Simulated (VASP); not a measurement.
# MnC2 (Cmcm) in VASP: single point with PBE

Aim: the single point of MnC2 with PBE.

Everything below comes from runs of VASP 6.6.1. Logs are shortened: lines on timing, memory, paths and dates and some standing lists are left out, and cuts for length are marked.

## Step 1: The cell of the first run

Symmetry: Cmcm, No. 63, orthorhombic system. Conventional cell: a = 3.006 Å, b = 5.207 Å, c = 11.714 Å, α = 90.00°, β = 90.00°, γ = 90.00°. Mn (site symmetry m2m) has 6 C at 1.90 Å within 2.5 Å. C (site symmetry m) has 1 C at 1.57 Å and 3 Mn at 1.90 Å within 2.1 Å.

## Step 2: Single point, PBE

The input, INCAR:

```
ALGO = Normal
EDIFF = 1E-6
ENCUT = 700
GGA = PE
GGA_COMPAT = F
ISIF = 2
ISMEAR = 0
LASPH = T
LCHARG = T
LELF = T
LREAL = F
LVHAR = T
LWAVE = F
NBANDS = 58
NELM = 120
PREC = Accurate
SIGMA = 0.2
```

The input, KPOINTS:

```
k-points
0
Gamma
  8 4 2
```

The input, POSCAR:

```
MnC2
1.0
    1.5030726914     -2.6035765544      0.0000000000
    4.5092180742      2.6035765544      0.0000000000
    0.0000000000      0.0000000000     11.7135202121
Mn C
4 8
Direct
    0.8752065552      0.0415978149      0.7500000000
    0.3752065552      0.5415978149      0.7500000000
    0.6247934448      0.4584021851      0.2500000000
    0.1247934448      0.9584021851      0.2500000000
    0.6247996474      0.1250667842      0.1830250766
    0.1247996474      0.6250667842      0.1830250766
    0.6247996474      0.1250667842      0.3169749234
    0.1247996474      0.6250667842      0.3169749234
    0.8752003526      0.3749332158      0.8169749234
    0.3752003526      0.8749332158      0.8169749234
    0.8752003526      0.3749332158      0.6830250766
    0.3752003526      0.8749332158      0.6830250766
```

Potentials or basis: VASP PAW PBE potentials, release 64 (Mn_sv, C).

On the command line:

```bash
> cat potpaw_PBE.64/Mn_sv/POTCAR potpaw_PBE.64/C/POTCAR > POTCAR
> mpirun -np 1 vasp_std > vasp.out
```

OUTCAR:

```text
EDIFF = 1E-6
   ENCUT = 700
   GGA = PE
   ISIF = 2
   ISMEAR = 0
   LASPH = T
   LREAL = F
   NELM = 120
   PREC = Accurate

 ion  position               nearest neighbor table
   1  0.875  0.042  0.750-  10 1.90  12 1.90   9 1.90  11 1.90  10 1.90  12 1.90
   2  0.375  0.542  0.750-   9 1.90  11 1.90  10 1.90  12 1.90  11 1.90   9 1.90
   3  0.625  0.458  0.250-   6 1.90   8 1.90   5 1.90   7 1.90   6 1.90   8 1.90
   4  0.125  0.958  0.250-   5 1.90   7 1.90   6 1.90   8 1.90   7 1.90   5 1.90
   5  0.625  0.125  0.183-   7 1.57   4 1.90   3 1.90   4 1.90
   6  0.125  0.625  0.183-   8 1.57   3 1.90   4 1.90   3 1.90
   7  0.625  0.125  0.317-   5 1.57   4 1.90   3 1.90   4 1.90
   8  0.125  0.625  0.317-   6 1.57   3 1.90   4 1.90   3 1.90
   9  0.875  0.375  0.817-  11 1.57   2 1.90   1 1.90   2 1.90
  10  0.375  0.875  0.817-  12 1.57   1 1.90   2 1.90   1 1.90
  11  0.875  0.375  0.683-   9 1.57   2 1.90   1 1.90   2 1.90
  12  0.375  0.875  0.683-  10 1.57   1 1.90   2 1.90   1 1.90

  LATTYP: Found a simple monoclinic cell.
 ALAT       =     3.0062997838
 B/A-ratio  =     3.8963247362
 C/A-ratio  =     1.7319915036
 COS(beta)  =    -0.0000593050

  Lattice vectors:

 A1 = (   1.5030726914,  -2.6035765544,   0.0000000000)
 A2 = (   0.0000000000,   0.0000000000, -11.7135202121)
 A3 = (   4.5092180742,   2.6035765544,   0.0000000000)

Analysis of symmetry for initial positions (statically):
=====================================================================
 Subroutine PRICEL returns following result:

  LATTYP: Found a base centered orthorhombic cell.
 ALAT       =     3.0061453828
 B/A-ratio  =     1.7321694215
 C/A-ratio  =     3.8965248584

  Lattice vectors:

 A1 = (   1.5030726914,  -2.6035765544,   0.0000000000)
 A2 = (   1.5030726914,   2.6035765544,   0.0000000000)
 A3 = (   0.0000000000,   0.0000000000,  11.7135202121)

   2 primitive cells build up your supercell.

 Routine SETGRP: Setting up the symmetry group for a
 simple monoclinic supercell.

 Subroutine GETGRP returns: Found  4 space group operations
 (whereof  2 operations were pure point group operations)
 out of a pool of  4 trial point group operations.

The static configuration has the point symmetry S_2 .
 The point group associated with its full space group is C_2h.

Analysis of symmetry for dynamics (positions and initial velocities):
=====================================================================
 Subroutine PRICEL returns following result:

[... 142 lines left out ...]
   EMIN   =  10.00;   EMAX   =-10.00  energy-range for DOS
   EFERMI =   0.00;   METHOD = LEGACY
   ISMEAR =     0;   SIGMA  =   0.20  broadening in eV -4-tet -1-fermi 0-gaus
   EFERMI_NEDOS =   21; number of points for ismear=-14 and -15
   IALGO  =     38    algorithm
   IMIX   =      4    mixing-type and parameters
     AMIX     =   0.40;   BMIX     =  1.00
     AMIX_MAG =   1.60;   BMIX_MAG =  1.00
  volume/ion in A,a.u.               =      15.28       103.11
  Fermi-wavevector in a.u.,A,eV,Ry     =   1.300883  2.458312 23.025087  1.692296
  Thomas-Fermi vector in A             =   2.432053
   LORBIT       =      0    0 simple, 1 ext, 2 COOP (PROOUT), +10 PAW based schemes
   GGA     = PE    functional components
   LHFCALC =     F    Hartree Fock is set to
   AEXX    =    0.0000 exact exchange contribution
   IVDW    =     0    specifies the selected vdW correction
   LEPSILON=     F    determine dielectric tensor
   LRPA    =     F    only Hartree local field effects (RPA)
 non-spin polarized calculation
 Gauss-broadening in eV      SIGMA  =   0.20
  energy-cutoff  :      700.00
  volume of cell :      183.36
 maximum number of plane-waves:      7772
 NGX is ok and might be reduce to    28
   NGX = 13   NGY = 23   NGZ = 51

 number of electron      91.9999984 magnetization

 Free energy of the ion-electron system (eV)
  ---------------------------------------------------
  ext. energy  EPLUGINS =         0.00000000
  ---------------------------------------------------
  free energy    TOTEN  =       -94.35080471 eV

  energy without entropy =      -94.19816615  energy(sigma->0) =      -94.27448543

 E-fermi :   2.1613     XC(G=0):  -8.7497

 val. band max:        2.1230240623   @ k =   0.1250   0.2500   0.0000
 cond. band min:       2.1937644871   @ k =   0.1250  -0.0000   0.0000
 fundamental gap:      0.0707404248
 Fermi energy:         2.1612976282

 k-point     1 :       0.0000    0.0000    0.0000
  band No.  band energies     occupation
      1     -77.4509      2.00000
      2     -77.4509      2.00000
      3     -77.4399      2.00000
      4     -77.4399      2.00000
      5     -46.4949      2.00000
      6     -46.4948      2.00000
[... 1453 lines left out ...]
     57       6.4655      0.00000
     58       6.4658      0.00000

 [... further k-points ...]

------------------------ aborting loop because EDIFF is reached ----------------------------------------

  FORCE on cell =-STRESS in cart. coord.  units (eV):
  Direction    XX          YY          ZZ          XY          YZ          ZX
  --------------------------------------------------------------------------------------
  -------------------------------------------------------------------------------------
  Total       -0.6764011     -0.8140634      0.5739685      0.1154950      0.0000000      0.0000000
  in kB       -5.9104031     -7.1132985      5.0153456      1.0091969      0.0000000      0.0000000
  external PRESSURE =      -2.6694520 kB  Pullay stress =       0.0000000 kB

 VOLUME and BASIS-vectors are now :
 -----------------------------------------------------------------------------
  energy-cutoff  :      700.00
  volume of cell :      183.36
      direct lattice vectors                 reciprocal lattice vectors
     1.503072691 -2.603576554  0.000000000     0.166325954 -0.288065276  0.000000000
     4.509218074  2.603576554  0.000000000     0.166325954  0.096021759  0.000000000
     0.000000000  0.000000000 11.713520212     0.000000000  0.000000000  0.085371432

 POSITION                                       TOTAL-FORCE (eV/Angst)
 -----------------------------------------------------------------------------------
      1.50307     -2.17036      8.78514         0.066014      0.038310      0.000000
      3.00615      0.43321      8.78514         0.066014      0.038310      0.000000
      3.00615     -0.43321      2.92838        -0.066014     -0.038310     -0.000000
      4.50922      2.17036      2.92838        -0.066014     -0.038310     -0.000000
      1.50307     -1.30109      2.14387         0.033036      0.019083     -0.147572
      3.00615      1.30248      2.14387         0.033036      0.019083     -0.147572
      1.50307     -1.30109      3.71289         0.033036      0.019083      0.147572
      3.00615      1.30248      3.71289         0.033036      0.019083      0.147572
      3.00615     -1.30248      9.56965        -0.033036     -0.019083      0.147572
      4.50922      1.30109      9.56965        -0.033036     -0.019083      0.147572
      3.00615     -1.30248      8.00063        -0.033036     -0.019083     -0.147572
      4.50922      1.30109      8.00063        -0.033036     -0.019083     -0.147572
 -----------------------------------------------------------------------------------
    total drift:                                0.000000     -0.000000      0.000000

  FREE ENERGIE OF THE ION-ELECTRON SYSTEM (eV)
  ---------------------------------------------------
  free  energy   TOTEN  =       -94.3508047088 eV

  energy  without entropy=      -94.1981661531  energy(sigma->0) =      -94.27448543
```

OSZICAR:

```text
N       E                     dE             d eps       ncg     rms          rms(c)
DAV:   1     0.178032050051E+04    0.17803E+04   -0.54835E+04  5836   0.453E+03
DAV:   2     0.169042860381E+03   -0.16113E+04   -0.15650E+04  4290   0.947E+02
DAV:   3    -0.872283052951E+02   -0.25627E+03   -0.24212E+03  5728   0.361E+02
[... 12 lines left out ...]
DAV:  16    -0.943508215452E+02   -0.71523E-05   -0.40047E-05  5702   0.468E-02    0.199E-01
DAV:  17    -0.943508109381E+02    0.10607E-04   -0.13717E-05  5412   0.279E-02    0.145E-01
DAV:  18    -0.943508074220E+02    0.35161E-05   -0.42826E-06  4458   0.159E-02    0.802E-02
DAV:  19    -0.943508053864E+02    0.20356E-05   -0.24698E-06  3872   0.104E-02    0.584E-02
DAV:  20    -0.943508047088E+02    0.67755E-06   -0.19744E-06  3372   0.955E-03
   1 F= -.94350805E+02 E0= -.94274485E+02  d E =-.152639E+00
```

Run time: 16 min. Hardware: 1 thread of Intel Xeon Platinum 8488C (Sapphire Rapids), shared host; peak memory 0.65 GiB.

Results:

```
Free energy            : -94.3508 eV
Pressure               : -0.3 GPa
Largest force          : 0.152 eV/Å
Band gap on the k mesh : zero (bands 46 and 47 overlap by 1.79 eV)
```

Forces on the atoms (eV/Å):
```
Mn   0.066  0.038  0.000
Mn   0.066  0.038  0.000
Mn  -0.066 -0.038  0.000
Mn  -0.066 -0.038  0.000
C    0.033  0.019 -0.148
C    0.033  0.019 -0.148
C    0.033  0.019  0.148
C    0.033  0.019  0.148
C   -0.033 -0.019  0.148
C   -0.033 -0.019  0.148
C   -0.033 -0.019 -0.148
C   -0.033 -0.019 -0.148
```

Levels at points of the mesh, in eV from the Fermi level:
```
           k point  band 42  band 43  band 44  band 45  band 46  band 47  band 48  band 49  band 50  band 51
(0.00, 0.00, 0.00)    -1.58    -1.44    -1.37    -0.20    -0.20     0.49     0.55     0.99     0.99     1.70
(0.50, 0.00, 0.00)    -0.79    -0.78    -0.78    -0.26    -0.26    -0.18    -0.18     0.17     0.17     0.18
(0.00, 0.50, 0.00)    -1.56    -1.50    -1.50     1.29     1.29     1.35     1.35     2.28     2.28     2.29
(0.50, 0.50, 0.00)    -1.41    -1.39    -1.36    -0.21    -0.20    -0.20    -0.20     0.49     0.51     0.54
(0.00, 0.00, 0.50)    -1.58    -1.40    -1.40    -0.20    -0.20     0.52     0.52     0.99     0.99     1.77
(0.50, 0.00, 0.50)    -0.78    -0.78    -0.78    -0.22    -0.22    -0.22    -0.22     0.17     0.17     0.17
(0.00, 0.50, 0.50)    -1.52    -1.52    -1.52     1.32     1.32     1.32     1.32     2.28     2.28     2.28
(0.50, 0.50, 0.50)    -1.40    -1.40    -1.40    -0.20    -0.20    -0.20    -0.20     0.52     0.52     0.52
```

Caveat: the run has no spin polarisation.

The gap in the log of VASP goes by the Fermi energy; the results here count the filled bands.